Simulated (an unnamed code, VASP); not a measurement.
**SnSe2: VASP beside the unnamed code**

```xyz
3
Lattice="3.3543 0.0000 0.0000 -1.6772 2.9049 0.0000 0.0000 0.0000 32.0000" Properties=species:S:1:pos:R:3 pbc="T T T"
Sn    0.0000    0.0000   16.0000
Se    0.0000    1.9366   17.5746
Se    0.0000    1.9366   14.4254
```

Alike in both runs: task single point; functional PBE; dispersion D3(BJ); k mesh 6 × 6 × 1; occupations gaussian, width 0.1 eV; no spin polarisation.

|  | VASP | unnamed code |
| --- | --- | --- |
| version | VASP 6.6.1 | unnamed code |
| potentials or method | VASP PAW PBE potentials, release 64 (Sn_d, Se), cutoff 400 eV | scalar-relativistic, plane waves, PAW |
| valence electrons in the cell | 26 | 46 |

|  | VASP | unnamed code | unnamed code less VASP |
| --- | --- | --- | --- |
| gap on the k mesh at the Fermi level (eV) | none | none | - |
| rms of the force components (eV/Å) | 2.123 | 2.099 | -0.0236 |
| work function, face that differs most (eV) | 4.93 | 4.93 | -0.005 |

Atom by atom the forces differ by 0.024 eV/Å (rms over components). A gap of «none» marks a metal or a gap that the smearing closes. VASP's potentials hold 26 valence electrons a cell and the unnamed code's 46, so a difference there can come from the potentials and not from the codes.

The k mesh is coarse, so the values compare programs but aren't converged.

Time and hardware:

- unnamed code: 3.8 s of wall time on 1 thread of an AMD EPYC 7R13 (Zen 3), started by `dft run input.yaml --threads 1 --pin off --max-ram 2560MiB --backend cpu --events-out ev --progress --plain --runs-dir out`.

Each time is that of a single run on a shared host, so it is rough. A run may also have computed things that aren't shown. The unnamed code was a development build.
